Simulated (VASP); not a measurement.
# Cs2Ru (Fd-3m) in VASP: relaxation of cell and atoms with PBE

Aim: the relaxation of cell and atoms of Cs2Ru with PBE.

Everything below comes from runs of VASP 6.6.1. Logs are shortened: lines on timing, memory, paths and dates and some standing lists are left out, and cuts for length are marked.

## Step 1: The cell of the first run

It takes space group Fd-3m (No. 227, cubic). The conventional cell has a = 9.429 Å, b = 9.429 Å, c = 9.429 Å, α = 90.00°, β = 90.00°, γ = 90.00°. Cs (site symmetry -3m) has 6 Cs at 3.33 Å and 6 Ru at 3.91 Å within 4.4 Å. Within 5.1 Å of Ru (site symmetry -43m) lie 12 Cs at 3.91 Å and 4 Ru at 4.08 Å.

## Step 2: Relaxation of cell and atoms, PBE

Input file INCAR:

```
PREC     = Accurate       # precision mode
ENCUT    = 600            # plane-wave cutoff, eV
EDIFF    = 1E-6           # SCF threshold, eV
ISMEAR   = 0              # smearing method
SIGMA    = 0.1            # smearing width, eV
LREAL    = F              # projectors in reciprocal space
LASPH    = T              # aspherical terms in the spheres
NELM     = 100            # most SCF steps
ALGO     = Fast           # electronic algorithm
ISIF     = 3              # what is computed and relaxed
LWAVE    = F              # write WAVECAR
LCHARG   = F              # write CHGCAR
GGA      = PE             # functional
IBRION   = 2              # ionic algorithm
NSW      = 100            # ionic steps
EDIFFG   = -0.01          # ionic threshold
```

Input file KPOINTS:

```
Automatic mesh
0
Gamma
  8 8 8
```

Input file POSCAR:

```
Cs2Ru
1.0
    0.0000000000      4.7145340341      4.7145340341
    4.7145340341      0.0000000000      4.7145340341
    4.7145340341      4.7145340341      0.0000000000
Cs Ru
4 2
Direct
    0.6250000000      0.6250000000      0.6250000000
    0.1250000000      0.6250000000      0.6250000000
    0.6250000000      0.6250000000      0.1250000000
    0.6250000000      0.1250000000      0.6250000000
    0.0000000000      0.0000000000      0.0000000000
    0.2500000000      0.2500000000      0.2500000000
```

Potentials or basis: VASP PAW PBE potentials, release 64 (Cs_sv, Ru_pv).

The run is started by

```sh
$ cat potpaw_PBE.64/Cs_sv/POTCAR potpaw_PBE.64/Ru_pv/POTCAR > POTCAR
$ mpirun -np 1 vasp_std > vasp.out
```

OUTCAR:

```text
PREC = Accurate
   ENCUT = 600
   EDIFF = 1E-6
   ISMEAR = 0
   LREAL = F
   LASPH = T
   NELM = 100
   ISIF = 3
   GGA = PE
   IBRION = 2
   NSW = 100
   EDIFFG = -0.01

 ion  position               nearest neighbor table
   1  0.625  0.625  0.625-
   2  0.125  0.625  0.625-
   3  0.625  0.625  0.125-
   4  0.625  0.125  0.625-
   5  0.000  0.000  0.000-
   6  0.250  0.250  0.250-

  LATTYP: Found a face centered cubic cell.
 ALAT       =     9.4290680682

  Lattice vectors:

 A1 = (   0.0000000000,   4.7145340341,   4.7145340341)
 A2 = (   4.7145340341,   0.0000000000,   4.7145340341)
 A3 = (   4.7145340341,   4.7145340341,   0.0000000000)

Analysis of symmetry for initial positions (statically):
=====================================================================
 Subroutine PRICEL returns:
 Original cell was already a primitive cell.

 Routine SETGRP: Setting up the symmetry group for a
 face centered cubic supercell.

 Subroutine GETGRP returns: Found 48 space group operations
 (whereof 24 operations were pure point group operations)
 out of a pool of 48 trial point group operations.

The static configuration has the point symmetry T_d .
 The point group associated with its full space group is O_h .

Analysis of symmetry for dynamics (positions and initial velocities):
=====================================================================
 Subroutine PRICEL returns:
 Original cell was already a primitive cell.

 Routine SETGRP: Setting up the symmetry group for a
 face centered cubic supercell.

 Subroutine GETGRP returns: Found 48 space group operations
 (whereof 24 operations were pure point group operations)
 out of a pool of 48 trial point group operations.

The dynamic configuration has the point symmetry T_d .
 The point group associated with its full space group is O_h .

 Subroutine INISYM returns: Found 48 space group operations
 (whereof 24 operations are pure point group operations),
 and found     1 'primitive' translations

----------------------------------------------------------------------------------------

                                     Primitive cell

  volume of cell :     209.5783

  direct lattice vectors                    reciprocal lattice vectors
     0.000000000  4.714534034  4.714534034    -0.106055020  0.106055020  0.106055020
     4.714534034  0.000000000  4.714534034     0.106055020 -0.106055020  0.106055020
     4.714534034  4.714534034  0.000000000     0.106055020  0.106055020 -0.106055020

  length of vectors
     6.667357971  6.667357971  6.667357971     0.183692683  0.183692683  0.183692683

  position of ions in fractional coordinates (direct lattice)
     0.625000000  0.625000000  0.625000000
     0.125000000  0.625000000  0.625000000
     0.625000000  0.625000000  0.125000000
     0.625000000  0.125000000  0.625000000
     0.000000000  0.000000000  0.000000000
     0.250000000  0.250000000  0.250000000

  ion indices of the primitive-cell ions
   primitive index   ion index
                 1           1
                 2           2
                 3           3
                 4           4
                 5           5
                 6           6

----------------------------------------------------------------------------------------

 KPOINTS: Automatic mesh

Automatic generation of k-mesh.
 Grid dimensions read from file:
 generate k-points for:    8    8    8

 Generating k-lattice:

  Cartesian coordinates                     Fractional coordinates (reciprocal lattice)
    -0.013256877  0.013256877  0.013256877     0.125000000  0.000000000  0.000000000
     0.013256877 -0.013256877  0.013256877     0.000000000  0.125000000  0.000000000
     0.013256877  0.013256877 -0.013256877     0.000000000  0.000000000  0.125000000

  Length of vectors
     0.022961585  0.022961585  0.022961585

  Shift w.r.t. Gamma in fractional coordinates (k-lattice)
     0.000000000  0.000000000  0.000000000

 Subroutine IBZKPT returns following result:
 ===========================================

 Found     29 irreducible k-points:

 Following reciprocal coordinates:
            Coordinates               Weight
  0.000000  0.000000  0.000000      1.000000
  0.125000  0.000000  0.000000      8.000000
  0.250000  0.000000  0.000000      8.000000
  0.375000  0.000000  0.000000      8.000000
  0.500000  0.000000  0.000000      4.000000
  0.125000  0.125000  0.000000      6.000000
[... 16 lines left out ...]
  0.500000  0.250000  0.125000     48.000000
 -0.375000  0.250000  0.125000     24.000000
 [... further k-points ...]
   k-points           NKPTS =     29   k-points in BZ     NKDIM =     29   number of bands    NBANDS=     38
   number of dos      NEDOS =    301   number of ions     NIONS =      6
   total plane-waves  NPLWV = 157464
   dimension x,y,z NGX =    54 NGY =   54 NGZ =   54
   dimension x,y,z NGXF=   108 NGYF=  108 NGZF=  108
   ions per type =               4   2
   NGX,Y,Z   is equivalent  to a cutoff of  13.46, 13.46, 13.46 a.u.
   NGXF,Y,Z  is equivalent  to a cutoff of  26.93, 26.93, 26.93 a.u.
 SYSTEM =  unknown system
   PREC   = accura    normal or accurate (medium, high low for compatibility)
   ISTART =      0    job   : 0-new  1-cont  2-samecut
   ICHARG =      2    charge: 1-file 2-atom 10-const
   ISPIN  =      1    spin polarized calculation?
   LNONCOLLINEAR =      F non collinear calculations
   LSORBIT =      F    spin-orbit coupling
   LASPH  =      T    aspherical Exc in radial PAW
   ENCUT  =  600.0 eV  44.10 Ry    6.64 a.u.  13.32 13.32 13.32*2*pi/ulx,y,z
   NELM   =    100;   NELMIN=  2; NELMDL= -5     # of ELM steps
   EDIFF  = 0.1E-05   stopping-criterion for ELM
   LREAL  =      F    real-space projection
   EDIFFG = -.1E-01   stopping-criterion for IOM
   NSW    =    100    number of steps for IOM
   IBRION =      2    ionic relax: 0-MD 1-quasi-New 2-CG
   NFREE  =      1    steps in history (QN), initial steepest desc. (CG)
   ISIF   =      3    stress and relaxation
   ISYM   =      2    0-nonsym 1-usesym 2-fastsym
   POTIM  = 0.5000    time-step for ionic-motion
   TEBEG  =    0.0;   TEEND  =   0.0 temperature during run
   PSTRESS=    0.0 pullay stress
   NELECT =      64.0000    total number of electrons
   NUPDOWN=      -1.0000    fix difference up-down
   EMIN   =  10.00;   EMAX   =-10.00  energy-range for DOS
   EFERMI =   0.00;   METHOD = LEGACY
   ISMEAR =     0;   SIGMA  =   0.10  broadening in eV -4-tet -1-fermi 0-gaus
   EFERMI_NEDOS =   21; number of points for ismear=-14 and -15
   IALGO  =     68    algorithm
   IMIX   =      4    mixing-type and parameters
     AMIX     =   0.40;   BMIX     =  1.00
     AMIX_MAG =   1.60;   BMIX_MAG =  1.00
  volume/ion in A,a.u.               =      34.93       235.72
  Fermi-wavevector in a.u.,A,eV,Ry     =   1.102434  2.083299 16.535995  1.215361
  Thomas-Fermi vector in A             =   2.238877
   LORBIT       =      0    0 simple, 1 ext, 2 COOP (PROOUT), +10 PAW based schemes
   GGA     = PE    functional components
   LHFCALC =     F    Hartree Fock is set to
   AEXX    =    0.0000 exact exchange contribution
   IVDW    =     0    specifies the selected vdW correction
   LEPSILON=     F    determine dielectric tensor
   LRPA    =     F    only Hartree local field effects (RPA)
 conjugate gradient relaxation of ions
 non-spin polarized calculation
 RMM-DIIS sequential band-by-band and
 Gauss-broadening in eV      SIGMA  =   0.10
  energy-cutoff  :      600.00
  volume of cell :      209.58
 maximum number of plane-waves:      7046
 NGX is ok and might be reduce to    54

--------------------------------------- Ionic step        1  -------------------------------------------

 number of electron      63.9999999 magnetization

 Free energy of the ion-electron system (eV)
  ---------------------------------------------------
  ext. energy  EPLUGINS =         0.00000000
  ---------------------------------------------------
  free energy    TOTEN  =        -9.69124720 eV

  energy without entropy =       -9.58903621  energy(sigma->0) =       -9.64014170

 E-fermi :   4.0067     XC(G=0):  -9.3203

 val. band max:        4.0033975824   @ k =   0.0000   0.0000   0.0000
 cond. band min:       4.0111262636   @ k =   0.5000   0.2500   0.1250
 fundamental gap:      0.0077286812
 Fermi energy:         4.0067062004

 k-point     1 :       0.0000    0.0000    0.0000
  band No.  band energies     occupation
      1     -37.1168      2.00000
      2     -37.1168      2.00000
      3     -37.1168      2.00000
      4     -37.1146      2.00000
      5     -37.1146      2.00000
      6     -37.1146      2.00000
[... 30 lines left out ...]
     37       4.0034      1.03732
     38       5.8189      0.00000

 k-point     2 :       0.1250    0.0000    0.0000
  band No.  band energies     occupation
      1     -37.1169      2.00000
      2     -37.1169      2.00000
      3     -37.1169      2.00000
      4     -37.1147      2.00000
      5     -37.1146      2.00000
      6     -37.1146      2.00000
[... 1027 lines left out ...]
 VOLUME and BASIS-vectors are now :
 -----------------------------------------------------------------------------
  energy-cutoff  :      600.00
  volume of cell :      237.34
      direct lattice vectors                 reciprocal lattice vectors
     0.000000000  4.914112356  4.914112356    -0.101747775  0.101747775  0.101747775
     4.914112356  0.000000000  4.914112356     0.101747775 -0.101747775  0.101747775
     4.914112356  4.914112356 -0.000000000     0.101747775  0.101747775 -0.101747775

 POSITION                                       TOTAL-FORCE (eV/Angst)
 -----------------------------------------------------------------------------------
      6.14264      6.14264      6.14264        -0.000000     -0.000000     -0.000000
      6.14264      3.68558      3.68558        -0.000000     -0.000000     -0.000000
      3.68558      3.68558      6.14264        -0.000000     -0.000000     -0.000000
      3.68558      6.14264      3.68558        -0.000000     -0.000000     -0.000000
      0.00000      0.00000      0.00000        -0.000000     -0.000000     -0.000000
      2.45706      2.45706      2.45706         0.000000      0.000000      0.000000
 -----------------------------------------------------------------------------------
    total drift:                                0.000000      0.000000     -0.000000

  FREE ENERGIE OF THE ION-ELECTRON SYSTEM (eV)
  ---------------------------------------------------
  free  energy   TOTEN  =        -9.8870695478 eV

  energy  without entropy=       -9.7542171340  energy(sigma->0) =       -9.82064334

--------------------------------------- Ionic step        4  -------------------------------------------

 number of electron      63.9999998 magnetization

 Free energy of the ion-electron system (eV)
  ---------------------------------------------------
  ext. energy  EPLUGINS =         0.00000000
  ---------------------------------------------------
  free energy    TOTEN  =        -9.89120825 eV

  energy without entropy =       -9.75365912  energy(sigma->0) =       -9.82243369

 E-fermi :   3.1955     XC(G=0):  -8.6729

 val. band max:        3.1946006284   @ k =   0.1250   0.1250   0.0000
 cond. band min:       3.1958959306   @ k =   0.3750   0.1250   0.0000
 fundamental gap:      0.0012953021
 Fermi energy:         3.1954824505

 k-point     1 :       0.0000    0.0000    0.0000
  band No.  band energies     occupation
      1     -37.9121      2.00000
      2     -37.9121      2.00000
      3     -37.9121      2.00000
      4     -37.9111      2.00000
      5     -37.9111      2.00000
      6     -37.9111      2.00000
[... 30 lines left out ...]
     37       3.4126      0.00214
     38       4.7146      0.00000

 k-point     2 :       0.1250    0.0000    0.0000
  band No.  band energies     occupation
      1     -37.9122      2.00000
      2     -37.9122      2.00000
      3     -37.9121      2.00000
      4     -37.9111      2.00000
      5     -37.9111      2.00000
      6     -37.9111      2.00000
[... 941 lines left out ...]
  --------------------------------------------------------------------------------------
  -------------------------------------------------------------------------------------
  Total        0.0578926      0.0578926      0.0578926     -0.0000000      0.0000000     -0.0000000
  in kB        0.3831781      0.3831781      0.3831781     -0.0000000      0.0000000     -0.0000000
  external PRESSURE =       0.3831781 kB  Pullay stress =       0.0000000 kB

 VOLUME and BASIS-vectors are now :
 -----------------------------------------------------------------------------
  energy-cutoff  :      600.00
  volume of cell :      242.07
      direct lattice vectors                 reciprocal lattice vectors
     0.000000000  4.946534048  4.946534048    -0.101080877  0.101080877  0.101080877
     4.946534048  0.000000000  4.946534048     0.101080877 -0.101080877  0.101080877
     4.946534048  4.946534048 -0.000000000     0.101080877  0.101080877 -0.101080877

 POSITION                                       TOTAL-FORCE (eV/Angst)
 -----------------------------------------------------------------------------------
      6.18317      6.18317      6.18317         0.000000      0.000000     -0.000000
      6.18317      3.70990      3.70990        -0.000000      0.000000     -0.000000
      3.70990      3.70990      6.18317        -0.000000      0.000000     -0.000000
      3.70990      6.18317      3.70990         0.000000      0.000000     -0.000000
      0.00000      0.00000      0.00000         0.000000     -0.000000      0.000000
      2.47327      2.47327      2.47327        -0.000000     -0.000000     -0.000000
 -----------------------------------------------------------------------------------
    total drift:                                0.000000      0.000000     -0.000000

  FREE ENERGIE OF THE ION-ELECTRON SYSTEM (eV)
  ---------------------------------------------------
  free  energy   TOTEN  =        -9.8912082529 eV

  energy  without entropy=       -9.7536591203  energy(sigma->0) =       -9.82243369

 reached required accuracy - stopping structural energy minimisation
```

Run time: 20 min. Hardware: 1 thread of Intel Xeon 6975P-C (Granite Rapids), shared host; peak memory 0.57 GiB.

What came out:

* Free energy: -9.8912 eV
* Relaxed volume: 40.34 Å³/atom
* Relaxed cell: a = 6.995 Å, b = 6.995 Å, c = 6.995 Å, α = 60.00°, β = 60.00°, γ = 60.00°
* Space group after relaxing (to 0.1 Å): Fd-3m (No. 227)
* Energy gained by relaxing: 33.3 meV/atom
* Ionic steps: 4
* Pressure after relaxing: 0.0 GPa
* Band gap on the k mesh: zero (bands 32 and 33 overlap by 0.15 eV)

Step by step:
| step | energy change (eV) | largest force (eV/Å) | pressure (GPa) | volume (Å³) |
| --- | --- | --- | --- | --- |
| 1 | 0.0000 | 0.0000 | 2.35 | 209.58 |
| 2 | -0.1545 | 0.0000 | 0.91 | 225.48 |
| 3 | -0.1958 | 0.0000 | 0.24 | 237.34 |
| 4 | -0.2000 | 0.0000 | 0.04 | 242.07 |

Final structure:
```cif
data_structure
_symmetry_space_group_name_H-M 'P 1'
_symmetry_Int_Tables_number 1
_cell_length_a 6.9955
_cell_length_b 6.9955
_cell_length_c 6.9955
_cell_angle_alpha 60.000
_cell_angle_beta 60.000
_cell_angle_gamma 60.000
_cell_volume 242.07
loop_
_atom_site_label
_atom_site_type_symbol
_atom_site_fract_x
_atom_site_fract_y
_atom_site_fract_z
_atom_site_occupancy
Cs1 Cs 0.62500 0.62500 0.62500 1
Cs2 Cs 0.12500 0.62500 0.62500 1
Cs3 Cs 0.62500 0.62500 0.12500 1
Cs4 Cs 0.62500 0.12500 0.62500 1
Ru1 Ru 0.00000 0.00000 0.00000 1
Ru2 Ru 0.25000 0.25000 0.25000 1
```

Levels at points of the mesh, in eV from the Fermi level:
```
           k point  band 29  band 30  band 31  band 32  band 33  band 34  band 35  band 36
(0.00, 0.00, 0.00)    -0.26    -0.03    -0.03    -0.03    -0.03    -0.03     0.22     0.22
(0.50, 0.00, 0.00)    -0.34    -0.17    -0.17    -0.04    -0.04     0.17     0.39     1.20
(0.50, 0.50, 0.00)    -0.18    -0.18    -0.13    -0.13     0.09     0.09     1.49     1.49
```

Caveat: the volume moved by over 15 % at a fixed basis, so the end points are rough; spin-orbit coupling is left out, which moves the levels of the heavy elements.
